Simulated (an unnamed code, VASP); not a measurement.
## InP in VASP and in the unnamed code

```
In P
1.0
     0.00000    2.93924    2.93924
     2.93924    0.00000    2.93924
     2.93924    2.93924    0.00000
In P
1 1
Direct
  0.99830 0.99830 0.99830
  0.75000 0.75000 0.75000
```

Change from the starting cell: atom 1 moved by [-0.01, -0.01, -0.01] A, PAW files.

Alike in both runs: task single point; functional PBEsol; k mesh 6 × 6 × 6; no spin polarisation.

```csv
,VASP,unnamed code
version,VASP 6.6.1,unnamed code
potentials or method,"VASP PAW PBE potentials, release 64 (In_d, P)","PAW with the unnamed code's default frozen-core files, scalar-relativistic"
plane-wave cutoff (eV),500,420
occupations,"gaussian, width 0.01 eV",fixed
valence electrons in the cell,18,18
```

The unnamed code gave:

* gap on the k mesh at the Fermi level (eV): 0.55
* pressure (GPa): 0.0
* traceless stress, the component that is largest in VASP (GPa): 0.26
* rms of the force components (eV/Å): 0.081

Question: Which values does VASP return?

Answer: gap on the k mesh at the Fermi level (eV): 0.55; pressure (GPa): 0.0; traceless stress, the component that is largest in VASP (GPa): 0.25; rms of the force components (eV/Å): 0.081.

VASP's potentials were made for PBE, not for PBEsol. Atom by atom the forces differ by 0.001 eV/Å (rms over components).

How long it took:

- unnamed code: 2.6 s of wall time on 1 thread of an AMD EPYC 7R43 (Zen 3), started by `dft run input.yaml --threads 1 --pin off --max-ram 3072MiB --backend cpu --events-out ev --progress --plain --runs-dir out`.

Each run was timed once on a shared host, so it is rough. A time includes anything else that the run computed. The unnamed code was a development build. These times show the scale of the cost.
